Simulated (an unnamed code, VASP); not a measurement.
## Sb in VASP and in the unnamed code

Contents of INCAR:

```
SYSTEM = Sb
PREC = Accurate
ENCUT = 400
EDIFF = 1E-8
ISMEAR = -1
SIGMA = 0.05
LREAL = .FALSE.
LASPH = .TRUE.
NELM = 120
ALGO = Normal
ISIF = 2
LWAVE = .FALSE.
LCHARG = .FALSE.
GGA = PS
LEFG = .TRUE.
NBANDS = 8
GGA_COMPAT = .FALSE.
```

File KPOINTS:

```
regular mesh
0
G
  19 19 19
  0 0 0
```

The input POSCAR:

```
Sb
1.0
   -1.5050000000      1.5050000000      2.5048000000
    1.5050000000     -1.5050000000      2.5048000000
    1.5050000000      1.5050000000     -2.5048000000
Sb
1
Direct
    0.0000000000      0.0000000000      0.0000000000
```

Input for the unnamed code:

```yaml
crystal:
  lattice:
    - [-1.505, 1.505, 2.5048]
    - [1.505, -1.505, 2.5048]
    - [1.505, 1.505, -2.5048]
  atoms:
    - { symbol: Sb, position: [0.0, 0.0, 0.0] }
kpoints:
  mp_grid: { grid: [19, 19, 19] }
scf:
  occupations: { method: fermi_dirac, width: 0.05 }
hamiltonian:
  xc: pbesol
  pseudopotentials: { kind: paw }
output:
  forces: true
  stress: true
  eigenvalues: true
  efg: { contact_densities: true }
```

Change from the starting cell: zz strain of +1 %, PAW files.

Alike in both runs: task electric field gradients; functional PBEsol; k mesh 19 × 19 × 19; occupations fermi-dirac, width 0.05 eV; no spin polarisation.

|  | VASP | unnamed code |
| --- | --- | --- |
| version | VASP 6.6.1 | unnamed code |
| potentials or method | VASP PAW PBE potentials, release 64 (Sb) | PAW with the unnamed code's default frozen-core files, scalar-relativistic |
| plane-wave cutoff (eV) | 400 | 420 |
| valence electrons in the cell | 5 | 15 |

The unnamed code gave:

- pressure (GPa): 14.0
- traceless stress, the component that is largest in VASP (GPa): -1.40
- size of Vzz on the site where it differs most (V/Å²): 39.8

What did VASP give for the same quantities?

Pressure (GPa): 14.2; traceless stress, the component that is largest in VASP (GPa): -1.54; size of Vzz on the site where it differs most (V/Å²): 40.8.

VASP's potentials were made for PBE, not for PBEsol. With one functional, cell and mesh, what is left measures potentials, basis and numerics. VASP's potentials hold 5 valence electrons a cell and the unnamed code's 15, so a difference there can come from the potentials and not from the codes.

Spin-orbit coupling is off throughout.

Time and hardware:

|  | VASP | unnamed code |
| --- | --- | --- |
| wall time | not given | 9.5 s |
| run on | 1 core | 1 thread |
| processor | Intel Xeon 8259CL | Arm Neoverse V2 |
| launch command | `mpirun -np 1 vasp_std > vasp.out` | `dft run input.yaml --threads 1 --pin off --max-ram 3072MiB --backend cpu --events-out ev --progress --plain --runs-dir out` |

Each time is that of a single run on a host shared with other jobs, which can slow it. A run may also have computed things that aren't shown. The unnamed code was a development build. These times show the scale of the cost.
